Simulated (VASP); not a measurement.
Crystal: SrTiO3.

```
Sr Ti O
1.0
     3.93413    0.00000    0.00000
     0.00000    3.93413    0.00000
     0.00000    0.00000    3.93413
Sr Ti O
1 1 3
Direct
  0.00000 0.00000 0.00000
  0.50000 0.50000 0.50000
  0.50000 0.00000 0.50000
  0.50000 0.50000 0.00000
  0.00000 0.50000 0.50000
```

```yaml
Program: VASP 6.6.1
Task: relaxation of cell and atoms
Functional: r2SCAN
Potentials_or_basis: VASP PAW PBE potentials, release 64 (Sr_sv, Ti_sv, O)
Cutoff: 660 eV
k_mesh: 8 × 8 × 8
Occupations: gaussian, width 0.02 eV
Spin: no spin polarisation
```

At the start: pressure -3.1 GPa; volume 12.18 Å³/atom.

Problem. How do energy, volume and symmetry change on relaxing?

Solution. Over 3 steps the energy falls by 2.0 meV/atom and the volume is 11.97 Å³/atom (-1.7 %); space group Pm-3m (No. 221, to 0.1 Å) before and after.

The path:
| step | energy change (eV) | largest force (eV/Å) | pressure (GPa) | volume (Å³) |
| --- | --- | --- | --- | --- |
| 1 | 0.0000 | 0.0000 | -3.10 | 60.89 |
| 2 | 0.0006 | 0.0000 | 3.41 | 58.83 |
| 3 | -0.0101 | 0.0000 | 0.00 | 59.86 |

Final structure:
```
Sr Ti O
1.0
     3.91189    0.00000    0.00000
     0.00000    3.91189    0.00000
     0.00000    0.00000    3.91189
Sr Ti O
1 1 3
Direct
  0.00000 0.00000 0.00000
  0.50000 0.50000 0.50000
  0.50000 0.00000 0.50000
  0.50000 0.50000 0.00000
  0.00000 0.50000 0.50000
```

Caveat: the PAW data sets were made with another functional, which shifts forces and pressure a little.

Run time: the r2SCAN cell relaxation behind this (5 atoms in its input) took 23 min (wall time) on one MPI rank of virtual AMD Turin. The command was `mpirun -np 1 vasp_std > vasp.out`. The host was shared, so the time is rough.
